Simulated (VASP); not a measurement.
# TiO2 in VASP: single point with PBEsol

Aim: the single point of TiO2 with PBEsol.

All numbers are computed with VASP 6.6.1; they aren't measurements. Logs are shortened: lines on timing, memory, paths and dates and some standing lists are left out, and cuts for length are marked.

## 1. The cell of the first run

The cell holds a slab with vacuum, 27 atoms: a = 5.333 Å, b = 5.467 Å, c = 25.665 Å, α = 90.00°, β = 90.00°, γ = 119.19°.

## 2. Single point, PBEsol

Contents of INCAR:

```
SYSTEM = TiO2
PREC     = Accurate       ! precision mode
ENCUT    = 520            ! plane-wave cutoff, eV
EDIFF    = 1E-6           ! SCF threshold, eV
ISMEAR   = 0              ! smearing method
SIGMA    = 0.05           ! smearing width, eV
LREAL    = Auto         
LASPH    = .True.         ! aspherical terms in the spheres
NELM     = 60             ! most SCF steps
ALGO     = Normal         ! electronic algorithm
ISIF     = 2              ! what is computed and relaxed
LWAVE    = .False.        ! write WAVECAR
LCHARG   = .False.        ! write CHGCAR
LDIPOL   = .True.       
IDIPOL   = 3            
DIPOL    = 0.5 0.5 0.500
GGA      = PS             ! functional
NBANDS   = 127            ! bands
KPAR     = 4
```

Contents of KPOINTS:

```
Automatic mesh
0
Gamma
  6 6 1
  0 0 0
```

Contents of POSCAR:

```
TiO2
1.0
    5.3325313025      0.0000000000      0.0000000000
   -2.6662656512      4.7731676704      0.0000000000
    0.0000000000      0.0000000000     25.6650626049
Ti O
9 18
Direct
    0.5000000000      0.0000000000      0.2922260551
    0.0000000000      0.5000000000      0.3441695414
    0.0000000000      0.0000000000      0.3961130276
    0.5000000000      0.5000000000      0.4480565138
    0.5000000000      0.0000000000      0.5000000000
    0.0000000000      0.5000000000      0.5519434862
    0.0000000000      0.0000000000      0.6038869724
    0.5000000000      0.5000000000      0.6558304586
    0.5000000000      0.0000000000      0.7077739449
    0.2923803331      0.5847606662      0.2922260551
    0.7076196669      0.4152393338      0.2922260551
    0.7923803331      0.0847606662      0.3441695414
    0.2076196669      0.9152393338      0.3441695414
    0.7923803331      0.5847606662      0.3961130276
    0.2076196669      0.4152393338      0.3961130276
    0.2923803331      0.0847606662      0.4480565138
    0.7076196669      0.9152393338      0.4480565138
    0.2923803331      0.5847606662      0.5000000000
    0.7076196669      0.4152393338      0.5000000000
    0.7923803331      0.0847606662      0.5519434862
    0.2076196669      0.9152393338      0.5519434862
    0.7923803331      0.5847606662      0.6038869724
    0.2076196669      0.4152393338      0.6038869724
    0.2923803331      0.0847606662      0.6558304586
    0.7076196669      0.9152393338      0.6558304586
    0.2923803331      0.5847606662      0.7077739449
    0.7076196669      0.4152393338      0.7077739449
```

Potentials or basis: VASP PAW PBE potentials, release 64 (Ti_sv, O).

The run is started by

```
> cat potpaw_PBE.64/Ti_sv/POTCAR potpaw_PBE.64/O/POTCAR > POTCAR
> mpirun -np 4 vasp_std > vasp.out
```

OUTCAR:

```text
SYSTEM = TiO2
   PREC = Accurate
   ENCUT = 520
   EDIFF = 1E-6
   ISMEAR = 0
   LREAL = Auto
   LASPH = .True.
   NELM = 60
   ISIF = 2
   GGA = PS

 ion  position               nearest neighbor table
   1  0.500  0.000  0.292-  12 1.93  13 1.93  10 1.98  11 1.98
   2  0.000  0.500  0.344-  14 1.93  15 1.93  10 1.93  11 1.93  12 1.98  13 1.98
   3  0.000  0.000  0.396-  12 1.93  13 1.93  16 1.93  17 1.93  14 1.98  15 1.98
   4  0.500  0.500  0.448-  18 1.93  19 1.93  14 1.93  15 1.93  16 1.98  17 1.98
   5  0.500  0.000  0.500-  16 1.93  17 1.93  20 1.93  21 1.93  18 1.98  19 1.98
   6  0.000  0.500  0.552-  22 1.93  23 1.93  18 1.93  19 1.93  20 1.98  21 1.98
   7  0.000  0.000  0.604-  20 1.93  21 1.93  24 1.93  25 1.93  22 1.98  23 1.98
   8  0.500  0.500  0.656-  22 1.93  23 1.93  26 1.93  27 1.93  24 1.98  25 1.98
   9  0.500  0.000  0.708-  24 1.93  25 1.93  26 1.98  27 1.98
  10  0.292  0.585  0.292-   2 1.93   1 1.98
  11  0.708  0.415  0.292-   2 1.93   1 1.98
  12  0.792  0.085  0.344-   3 1.93   1 1.93   2 1.98
  13  0.208  0.915  0.344-   3 1.93   1 1.93   2 1.98
  14  0.792  0.585  0.396-   2 1.93   4 1.93   3 1.98
  15  0.208  0.415  0.396-   2 1.93   4 1.93   3 1.98
  16  0.292  0.085  0.448-   5 1.93   3 1.93   4 1.98
  17  0.708  0.915  0.448-   5 1.93   3 1.93   4 1.98
  18  0.292  0.585  0.500-   4 1.93   6 1.93   5 1.98
  19  0.708  0.415  0.500-   4 1.93   6 1.93   5 1.98
  20  0.792  0.085  0.552-   7 1.93   5 1.93   6 1.98
  21  0.208  0.915  0.552-   7 1.93   5 1.93   6 1.98
  22  0.792  0.585  0.604-   6 1.93   8 1.93   7 1.98
  23  0.208  0.415  0.604-   6 1.93   8 1.93   7 1.98
  24  0.292  0.085  0.656-   7 1.93   9 1.93   8 1.98
  25  0.708  0.915  0.656-   7 1.93   9 1.93   8 1.98
  26  0.292  0.585  0.708-   8 1.93   9 1.98
  27  0.708  0.415  0.708-   8 1.93   9 1.98

  LATTYP: Found a base centered orthorhombic cell.
 ALAT       =     5.3325313025
 B/A-ratio  =     1.7902070891
 C/A-ratio  =     4.8129230095

  Lattice vectors:

 A1 = (   2.6662656512,  -4.7731676704,   0.0000000000)
 A2 = (   2.6662656513,   4.7731676704,   0.0000000000)
 A3 = (   0.0000000000,   0.0000000000,  25.6650626049)

Analysis of symmetry for initial positions (statically):
=====================================================================
 Subroutine PRICEL returns:
 Original cell was already a primitive cell.

 Routine SETGRP: Setting up the symmetry group for a
 base centered orthorhombic supercell.

 Subroutine GETGRP returns: Found  4 space group operations
 (whereof  4 operations were pure point group operations)
 out of a pool of  8 trial point group operations.

The static configuration has the point symmetry D_2 .

Analysis of symmetry for dynamics (positions and initial velocities):
=====================================================================
 Subroutine PRICEL returns:
 Original cell was already a primitive cell.

 Routine SETGRP: Setting up the symmetry group for a
 base centered orthorhombic supercell.

 Subroutine GETGRP returns: Found  4 space group operations
 (whereof  4 operations were pure point group operations)
 out of a pool of  8 trial point group operations.

The dynamic configuration has the point symmetry D_2 .

 Subroutine INISYM returns: Found  4 space group operations
 (whereof  4 operations are pure point group operations),
 and found     1 'primitive' translations

----------------------------------------------------------------------------------------

                                     Primitive cell

  volume of cell :     653.2545

  direct lattice vectors                    reciprocal lattice vectors
     5.332531302  0.000000000  0.000000000     0.187528201  0.104752239  0.000000000
    -2.666265651  4.773167670  0.000000000     0.000000000  0.209504478  0.000000000
     0.000000000  0.000000000 25.665062605     0.000000000  0.000000000  0.038963474

  length of vectors
     5.332531302  5.467367020 25.665062605     0.214801903  0.209504478  0.038963474

  position of ions in fractional coordinates (direct lattice)
     0.500000000  0.000000000  0.292226055
     0.000000000  0.500000000  0.344169541
     0.000000000  0.000000000  0.396113028
     0.500000000  0.500000000  0.448056514
     0.500000000  0.000000000  0.500000000
     0.000000000  0.500000000  0.551943486
[... 19 lines left out ...]
     0.292380333  0.584760666  0.707773945
     0.707619667  0.415239334  0.707773945

  ion indices of the primitive-cell ions
   primitive index   ion index
                 1           1
                 2           2
                 3           3
                 4           4
                 5           5
                 6           6
[... 19 lines left out ...]
                26          26
                27          27

----------------------------------------------------------------------------------------

 KPOINTS: Automatic mesh

Automatic generation of k-mesh.
 Grid dimensions read from file:
 generate k-points for:    6    6    1

 Generating k-lattice:

  Cartesian coordinates                     Fractional coordinates (reciprocal lattice)
     0.031254700  0.017458706  0.000000000     0.166666667  0.000000000  0.000000000
     0.000000000  0.034917413  0.000000000     0.000000000  0.166666667  0.000000000
     0.000000000  0.000000000  0.038963474     0.000000000  0.000000000  1.000000000

  Length of vectors
     0.035800317  0.034917413  0.038963474

  Shift w.r.t. Gamma in fractional coordinates (k-lattice)
     0.000000000  0.000000000  0.000000000

 Subroutine IBZKPT returns following result:
 ===========================================

 Found     13 irreducible k-points:

 Following reciprocal coordinates:
            Coordinates               Weight
  0.000000  0.000000  0.000000      1.000000
  0.166667  0.000000  0.000000      4.000000
  0.333333  0.000000  0.000000      4.000000
  0.500000 -0.000000  0.000000      2.000000
  0.000000  0.166667  0.000000      2.000000
  0.166667  0.166667  0.000000      4.000000
  0.333333  0.166667  0.000000      4.000000
  0.500000  0.166667  0.000000      4.000000
 -0.333333  0.166667  0.000000      2.000000
  0.000000  0.333333  0.000000      2.000000
  0.166667  0.333333  0.000000      4.000000
  0.333333  0.333333  0.000000      2.000000
  0.000000  0.500000  0.000000      1.000000
   k-points           NKPTS =     13   k-points in BZ     NKDIM =     13   number of bands    NBANDS=    127
   number of dos      NEDOS =    301   number of ions     NIONS =     27
   total plane-waves  NPLWV = 322560
   dimension x,y,z NGX =    40 NGY =   42 NGZ =  192
   dimension x,y,z NGXF=    80 NGYF=   84 NGZF=  384
   ions per type =               9  18
   NGX,Y,Z   is equivalent  to a cutoff of  12.47, 12.77, 12.44 a.u.
   NGXF,Y,Z  is equivalent  to a cutoff of  24.94, 25.54, 24.87 a.u.
 SYSTEM =  TiO2
   PREC   = accura    normal or accurate (medium, high low for compatibility)
   ISTART =      0    job   : 0-new  1-cont  2-samecut
   ICHARG =      2    charge: 1-file 2-atom 10-const
   ISPIN  =      1    spin polarized calculation?
   LNONCOLLINEAR =      F non collinear calculations
   LSORBIT =      F    spin-orbit coupling
   LASPH  =      T    aspherical Exc in radial PAW
   ENCUT  =  520.0 eV  38.22 Ry    6.18 a.u.   9.91 10.17 47.72*2*pi/ulx,y,z
   NELM   =     60;   NELMIN=  2; NELMDL= -5     # of ELM steps
   EDIFF  = 0.1E-05   stopping-criterion for ELM
   LREAL  =      T    real-space projection
   EDIFFG = 0.1E-04   stopping-criterion for IOM
   NSW    =      0    number of steps for IOM
   IBRION =     -1    ionic relax: 0-MD 1-quasi-New 2-CG
   NFREE  =      0    steps in history (QN), initial steepest desc. (CG)
   ISIF   =      2    stress and relaxation
   ISYM   =      2    0-nonsym 1-usesym 2-fastsym
   POTIM  = 0.5000    time-step for ionic-motion
   TEBEG  =    0.0;   TEEND  =   0.0 temperature during run
   PSTRESS=    0.0 pullay stress
   NELECT =     216.0000    total number of electrons
   NUPDOWN=      -1.0000    fix difference up-down
   EMIN   =  10.00;   EMAX   =-10.00  energy-range for DOS
   EFERMI =   0.00;   METHOD = LEGACY
   ISMEAR =     0;   SIGMA  =   0.05  broadening in eV -4-tet -1-fermi 0-gaus
   EFERMI_NEDOS =   21; number of points for ismear=-14 and -15
   IALGO  =     38    algorithm
   IMIX   =      4    mixing-type and parameters
     AMIX     =   0.40;   BMIX     =  1.00
     AMIX_MAG =   1.60;   BMIX_MAG =  1.00
  volume/ion in A,a.u.               =      24.19       163.27
  Fermi-wavevector in a.u.,A,eV,Ry     =   1.132049  2.139263 17.436345  1.281535
  Thomas-Fermi vector in A             =   2.268749
   LORBIT       =      0    0 simple, 1 ext, 2 COOP (PROOUT), +10 PAW based schemes
   GGA     = PS    functional components
   LHFCALC =     F    Hartree Fock is set to
   AEXX    =    0.0000 exact exchange contribution
   IVDW    =     0    specifies the selected vdW correction
   LEPSILON=     F    determine dielectric tensor
   LRPA    =     F    only Hartree local field effects (RPA)
 non-spin polarized calculation
 Gauss-broadening in eV      SIGMA  =   0.05
  energy-cutoff  :      520.00
  volume of cell :      653.25
 maximum number of plane-waves:     17626
   NGX = 19   NGY = 21   NGZ = 95

 dipolmoment           0.000000      0.000000     -0.000000 electrons x Angstroem

 number of electron     215.9999929 magnetization

 dipolmoment           0.000000      0.000000      0.000000 electrons x Angstroem

 Free energy of the ion-electron system (eV)
  ---------------------------------------------------
  ext. energy  EPLUGINS =         0.00000000
  ---------------------------------------------------
  free energy    TOTEN  =      -245.94480405 eV

  energy without entropy =     -245.94480405  energy(sigma->0) =     -245.94480405

 E-fermi :  -0.6878     XC(G=0):  -5.7240

 val. band max:       -0.9649265738   @ k =   0.0000   0.0000   0.0000
 cond. band min:       0.4748045421   @ k =   0.0000   0.0000   0.0000
 fundamental gap:      1.4397311159
 Fermi energy:        -0.6877924645

 k-point     1 :       0.0000    0.0000    0.0000
  band No.  band energies     occupation
      1     -58.0264      2.00000
      2     -58.0264      2.00000
      3     -57.6227      2.00000
      4     -57.6225      2.00000
      5     -57.5376      2.00000
      6     -57.4820      2.00000
[... 112 lines left out ...]
    119       1.7902      0.00000
    120       1.8770      0.00000

 k-point     2 :       0.1667    0.0000    0.0000
  band No.  band energies     occupation
      1     -58.0264      2.00000
      2     -58.0264      2.00000
      3     -57.6225      2.00000
      4     -57.6221      2.00000
      5     -57.5368      2.00000
      6     -57.4823      2.00000
[... 1349 lines left out ...]
      3     -57.6204      2.00000
      4     -57.6204      2.00000
      5     -57.5289      2.00000
      6     -57.4863      2.00000
[... 112 lines left out ...]
    119       1.8373      0.00000
    120       1.8610      0.00000
 [bands above 120 left out]

------------------------ aborting loop because EDIFF is reached ----------------------------------------

 vacuum level on the upper side and lower side of the slab       (xc-potential included)        -0.118        -0.118

  FORCE on cell =-STRESS in cart. coord.  units (eV):
  Direction    XX          YY          ZZ          XY          YZ          ZX
  --------------------------------------------------------------------------------------
  -------------------------------------------------------------------------------------
  Total       -1.9391765    -20.1922301     -7.2631191     -0.0000000      0.0000000      0.0000000
  in kB       -4.7560398    -49.5236263    -17.8135843     -0.0000000      0.0000000      0.0000000
  external PRESSURE =     -24.0310835 kB  Pullay stress =       0.0000000 kB

 VOLUME and BASIS-vectors are now :
 -----------------------------------------------------------------------------
  energy-cutoff  :      520.00
  volume of cell :      653.25
      direct lattice vectors                 reciprocal lattice vectors
     5.332531302  0.000000000  0.000000000     0.187528201  0.104752239  0.000000000
    -2.666265651  4.773167670  0.000000000     0.000000000  0.209504478  0.000000000
     0.000000000  0.000000000 25.665062605     0.000000000  0.000000000  0.038963474

 POSITION                                       TOTAL-FORCE (eV/Angst)
 -----------------------------------------------------------------------------------
      2.66627      0.00000      7.50000         0.000000      0.000000      4.718711
     -1.33313      2.38658      8.83313         0.000000      0.000000     -2.399798
      0.00000      0.00000     10.16627         0.000000      0.000000      0.725982
      1.33313      2.38658     11.49940         0.000000      0.000000     -0.223452
      2.66627      0.00000     12.83253         0.000000      0.000000     -0.000000
     -1.33313      2.38658     14.16566         0.000000      0.000000      0.223452
[... 19 lines left out ...]
      0.00000      2.79116     18.16506         0.301468      2.538523      0.491833
      2.66627      1.98201     18.16506        -0.301468     -2.538523      0.491833
 -----------------------------------------------------------------------------------
    total drift:                                0.000000      0.000000      0.000025

  FREE ENERGIE OF THE ION-ELECTRON SYSTEM (eV)
  ---------------------------------------------------
  free  energy   TOTEN  =      -245.9448040458 eV

  energy  without entropy=     -245.9448040458  energy(sigma->0) =     -245.94480405

 vacuum level on the upper side and lower side of the slab         4.019         4.019
```

Run time: 22 min. Hardware: 4 MPI ranks of Oxide Virtual Turin-like, shared host; peak memory 1.1 GiB.

What came out:

| Quantity | Value |
| --- | --- |
| Free energy | -245.9448 eV |
| Largest force | 4.719 eV/Å |
| Band gap on the k mesh | 1.44 eV |

Forces on the atoms (eV/Å):
```
Ti   0.000  0.000  4.719
Ti   0.000  0.000 -2.400
Ti   0.000  0.000  0.726
Ti   0.000  0.000 -0.223
Ti   0.000  0.000  0.000
Ti   0.000  0.000  0.223
Ti   0.000  0.000 -0.726
Ti   0.000  0.000  2.400
Ti   0.000  0.000 -4.719
O   -0.301  2.539 -0.492
O    0.301 -2.539 -0.492
O   -0.691 -1.257 -1.266
O    0.691  1.257 -1.266
O   -0.198  0.346  0.300
O    0.198 -0.346  0.300
O   -0.026 -0.139 -0.069
O    0.026  0.139 -0.069
O    0.000  0.041  0.000
O    0.000 -0.041  0.000
O    0.026 -0.139  0.069
O   -0.026  0.139  0.069
O    0.198  0.346 -0.300
O   -0.198 -0.346 -0.300
O    0.691 -1.257  1.266
O   -0.691  1.257  1.266
O    0.301  2.539  0.492
O   -0.301 -2.539  0.492
```

Caveat: the PAW data sets were made with another functional, which shifts forces and pressure a little.
